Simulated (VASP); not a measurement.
Input of a VASP 6.6.1 run:

INCAR

```
SYSTEM = As2Pb3
ALGO     = Normal         ! electronic algorithm
DIPOL    = 0.5 0.5 0.508
EDIFF    = 1E-6           ! SCF threshold, eV
ENCUT    = 400            ! plane-wave cutoff, eV
GGA      = PE             ! functional
GGA_COMPAT= .False.      
IDIPOL   = 3            
ISIF     = 2              ! what is computed and relaxed
ISMEAR   = 1              ! smearing method
IVDW     = 12             ! dispersion correction
LASPH    = .True.         ! aspherical terms in the spheres
LCHARG   = .False.        ! write CHGCAR
LDIPOL   = .True.       
LREAL    = .False.        ! projectors in reciprocal space
LWAVE    = .False.        ! write WAVECAR
NBANDS   = 34             ! bands
NELM     = 120            ! most SCF steps
NELMDL   = -8           
PREC     = Accurate       ! precision mode
SIGMA    = 0.1            ! smearing width, eV
```

The input KPOINTS:

```
k-points
0
Gamma
  8 8 1
  0 0 0
```

Contents of POSCAR:

```
As2Pb3
1.0
    3.5708955624      0.0000000000      0.0000000000
   -1.7854477812      3.0924862713      0.0000000000
    0.0000000000      0.0000000000     24.0261921965
Pb As
3 2
Direct
    0.0000000000      0.0000000000      0.2913487057
    0.6666666667      0.3333333333      0.4030724672
    0.3333333333      0.6666666667      0.5163377047
    0.6666666667      0.3333333333      0.6346389731
    0.3333333333      0.6666666667      0.6928337392
```

Potentials or basis: VASP PAW PBE potentials, release 64 (Pb_d, As).

The run is started by

```sh
$ cat potpaw_PBE.64/Pb_d/POTCAR potpaw_PBE.64/As/POTCAR > POTCAR
$ mpirun -np 1 vasp_std > vasp.out
```

Question: What does it give for the dispersion energy per atom?

Answer: -0.324 eV.

Question: Predict the largest force.

Answer: 0.156 eV/Å.

Question: Predict the band gap on the k mesh.

Answer: Zero (bands 26 and 27 overlap by 2.40 eV).

Forces in eV/Å, atoms in the order of the input:
```
Pb   0.000  0.000 -0.024
Pb   0.000  0.000  0.017
Pb   0.000  0.000 -0.047
As   0.000  0.000 -0.102
As   0.000  0.000  0.156
```

Caveat: spin-orbit coupling is left out, which moves the levels of the heavy elements.

Time and hardware: the PBE+D3(BJ) single point behind this (5 atoms in its input) took 1.7 min (wall time) on one MPI rank of Intel Xeon 8481C. The host was shared with other jobs.
